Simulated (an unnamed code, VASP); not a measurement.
**Two plane-wave programs on BaZrO3**

```
Ba Zr O
1.0
     4.20287    0.00000    0.00000
     0.00000    4.20287    0.00000
     0.00000    0.00000    4.20287
Ba Zr O
1 1 3
Direct
  0.00000 0.00000 0.00000
  0.50000 0.50000 0.50000
  0.50000 0.50000 0.00000
  0.00000 0.50000 0.50000
  0.50000 0.00000 0.50000
```

Alike in both runs: functional PBE; dispersion D3(BJ); k mesh 6 × 6 × 6; occupations gaussian, width 0.02 eV; no spin polarisation.

The unnamed code relaxed the structure, and its values are those at the end. VASP's run is a single point on that final structure, the one shown.

|  | VASP | unnamed code |
| --- | --- | --- |
| version | VASP 6.6.1 | unnamed code |
| potentials or method | VASP PAW PBE potentials, release 64 (Ba_sv, Zr_sv, O) | scalar-relativistic, plane waves, PAW |
| plane-wave cutoff (eV) | 600 | 420 |
| valence electrons in the cell | 40 | 40 |

The unnamed code gave:

* gap on the k mesh at the Fermi level (eV): 3.23
* least direct gap on the mesh (eV): 3.43
* pressure (GPa): 0.0

**Question.** Estimate VASP's values.

**Answer.** gap on the k mesh at the Fermi level (eV): 3.17; least direct gap on the mesh (eV): 3.41; pressure (GPa): 0.9.

Neither program's run includes spin-orbit coupling.

How long it took:

|  | unnamed code | VASP |
| --- | --- | --- |
| wall time | 3.8 s | not given |
| run on | 2 threads | 1 core |
| processor | AMD EPYC 7R13 (Zen 3) | Intel Xeon 8259CL |
| launch command | `dft run input.yaml --threads 2 --pin off --max-ram 32768MiB --backend cpu --events-out ev --progress --plain --runs-dir out` | `mpirun -np 1 vasp_std > vasp.out` |

Each run was timed once on a host shared with other jobs, which can slow it. The unnamed code's time covers its whole relaxation, of 4 steps. The unnamed code was a development build.
